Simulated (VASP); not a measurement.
Write the native input for VASP 6.6.1 that does the following.

```
Task                   : single point
Functional             : PBEsol
Potentials or basis    : VASP PAW PBE potentials, release 64 (Cr_pv)
Cutoff                 : 520 eV
k mesh                 : 24 × 24 × 24
Occupations            : gaussian, width 0.15 eV
Spin                   : no spin polarisation
Dipole correction      : no
Further INCAR settings : ALGO = Fast; EDIFF = 1e-06; NBANDS = 12
```

The structure of Cr lies in POSCAR:

```
Cr
1.0
   -1.5140475000      1.4419500000      1.4419500000
    1.5140475000     -1.4419500000      1.4419500000
    1.5140475000      1.4419500000     -1.4419500000
Cr
1
Direct
    0.0000000000      0.0000000000      0.0000000000
```

This cell differs from its parent crystal: strain +0.0500 x Voigt [1, 0, 0, 0, 0, 0].

These files were run (other wordings do the same):

INCAR

```
PREC     = Accurate       # precision mode
ENCUT    = 520            # plane-wave cutoff, eV
EDIFF    = 1E-6           # SCF threshold, eV
ISMEAR   = 0              # smearing method
SIGMA    = 0.15           # smearing width, eV
LREAL    = F              # projectors in reciprocal space
LASPH    = T              # aspherical terms in the spheres
NELM     = 60             # most SCF steps
ALGO     = Fast           # electronic algorithm
ISIF     = 2              # what is computed and relaxed
LWAVE    = F              # write WAVECAR
LCHARG   = F              # write CHGCAR
GGA      = PS             # functional
NBANDS   = 12             # bands
```

KPOINTS

```
Automatic mesh
0
Gamma
  24 24 24
```

Potentials or basis: VASP PAW PBE potentials, release 64 (Cr_pv).

The run is started by

```console
$ cat potpaw_PBE.64/Cr_pv/POTCAR > POTCAR
$ mpirun -np 1 vasp_std > vasp.out
```

It gave:

```json
{
 "Pressure": "-26.6 GPa",
 "Band gap on the k mesh": "zero (band 6 reaches 11.77 eV, above the bottom of band 7 at 9.03 eV)"
}
```

Caveat: the cell differs from its parent crystal (strain +0.0500 x Voigt [1, 0, 0, 0, 0, 0]); the PAW data sets were made with another functional, which shifts forces and pressure a little; the run has no spin polarisation.

It took 62 s on 1 thread of Intel(R) Xeon(R) 6975P-C (Granite Rapids), on a shared host, peak memory 0.26 GiB.
